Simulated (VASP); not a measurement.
A run of VASP 6.6.1:

Contents of INCAR:

```
  PREC = Accurate
  ENCUT = 520
  EDIFF = 1E-7
  ISMEAR = -1
  SIGMA = 0.05
  LREAL = Auto
  LASPH = True
  NELM = 150
  ALGO = Normal
  ISIF = 2
  LWAVE = False
  LCHARG = False
  ISPIN = 2
  MAGMOM = 3.5 3.5 3.5 3.5 1.5 1.5 1.5 1.5 0 0 0 0 0 0 0 0 0 0 0 0 0 0 0 0 0 0 0
  LORBIT = 11
  LMAXMIX = 4
  NBANDS = 140
  LUSENCCL = False
```

File KPOINTS:

```
Automatic mesh
0
Gamma
  2 2 2
```

POSCAR

```
Mn4Cr4F19
1.0
   -8.7577200000      0.0000000000      0.0000000000
    0.0000000000     -6.4168200000      0.0000000000
   -3.2364100000      0.0000000000      6.7974830000
Mn Cr F
4 4 19
Direct
   -0.0155986699      0.5366676952      0.2167861251
   -0.0161390746      0.3871076328      0.7562210895
    0.5072567216      0.9578576304      0.2797506077
    0.5163015487      0.0062492013      0.7350662002
    0.4774648822      0.5022892959      0.0468408674
    0.4979726351      0.5093956196      0.4993171737
    0.0187982941     -0.0208670338      0.0131225043
   -0.0114289949     -0.0047998853      0.5058048692
   -0.0133770807     -0.1035871351      0.2830459451
    0.0247130660      1.0427906658      0.7468058397
    0.9569175196      0.2787517805      1.0596569348
    0.0309206840      0.2764765102      0.4391919774
    0.0490235336      0.6951885825     -0.0272012449
    0.9210256205      0.7190945048      0.5943670620
    0.7328530275      0.4459062277      0.8761184103
    0.2687812969      0.4574384197      0.6299537638
    0.2602660002      0.5701889721      0.0950940223
    0.7511168268      0.5147097784      0.4097840333
    0.5342280976      0.6226136934      0.2369847780
    0.4935524411      0.9832596208      1.0250264694
    0.4656486765      0.8132532937      0.5416122409
    0.4858456594      0.3894919914     -0.2245389948
    0.5435478577      0.2175532429      0.4049734291
    0.2757679495      0.0646893633      0.8775159864
    0.7457696776      0.0913536612      0.6538596713
    0.8015367796      0.9058536783      0.1006254815
    0.2425540344      0.9570784283      0.3842157457
```

Potentials or basis: VASP PAW LDA potentials, release 64 (Mn_pv, Cr_pv, F).

Command:

```console
$ cat potpaw_LDA.64/Mn_pv/POTCAR potpaw_LDA.64/Cr_pv/POTCAR potpaw_LDA.64/F/POTCAR > POTCAR
$ mpirun -np 1 vasp_std > vasp.out
```

Hardware: 1 × NVIDIA H100 80GB with 1 thread of Intel Xeon 8481C, on a shared host.

Problem. Estimate the wall time of this run.

Solution. Wall time 3.2 min on 1 × NVIDIA H100 80GB with 1 thread of Intel Xeon 8481C, with other jobs on the host, peak memory 1.6 GiB. Counts: scf iterations 28, k points 8.
